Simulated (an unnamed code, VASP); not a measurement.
# Two plane-wave programs on TaSi2

```xyz
9
Lattice="4.7804 0.0000 0.0000 -2.3902 4.1399 0.0000 0.0000 0.0000 6.5580" Properties=species:S:1:pos:R:3 pbc="T T T"
Ta   -1.1951    2.0700    1.0930
Ta    1.1951    2.0700    5.4650
Ta    2.3902    0.0000    3.2790
Si    2.3902    2.8294    3.2790
Si   -1.2553    3.4847    5.4650
Si    1.2553    3.4847    1.0930
Si    0.0000    1.3105    3.2790
Si    3.6455    0.6553    5.4650
Si    1.1349    0.6553    1.0930
```

Alike in both runs: functional r2SCAN; k mesh 9 × 9 × 6; occupations gaussian, width 0.1 eV; no spin polarisation.

The unnamed code relaxed the structure, and its values are those at the end. VASP's run is a single point on that final structure, the one shown.

```csv
,VASP,unnamed code
version,VASP 6.6.1,unnamed code
potentials or method,"VASP PAW PBE potentials, release 64 (Ta_pv, Si)","scalar-relativistic, plane waves, PAW"
plane-wave cutoff (eV),520,500
valence electrons in the cell,57,63
```

```csv
,VASP,unnamed code,unnamed code less VASP
gap on the k mesh at the Fermi level (eV),none,none,-
pressure (GPa),0.1,0.0,-0.13
rms of the force components (eV/Å),0.004,0.000,-0.0037
```

VASP's potentials were made for PBE, not for r2SCAN. A gap of «none» marks a metal or a gap that the smearing closes. The functional is the same, so the differences come from potentials, cutoffs and numerics. VASP's potentials hold 57 valence electrons a cell and the unnamed code's 63, so a difference there can come from the potentials and not from the codes.

Neither program's run includes spin-orbit coupling.

Time and hardware:

|  | unnamed code | VASP |
| --- | --- | --- |
| wall time | 17 s | not given |
| run on | 8 threads | 1 core |
| processor | Intel Xeon 6975P-C (Granite Rapids) | virtual AMD Turin |
| launch command | `dft run input.yaml --threads 8 --pin off --max-ram 24576MiB --backend cpu --events-out ev --progress --plain --runs-dir out` | `mpirun -np 1 vasp_std > vasp.out` |

Each run was timed once on a host shared with other jobs, which can slow it. The unnamed code's time covers its whole relaxation, of 5 steps. The unnamed code was a development build.
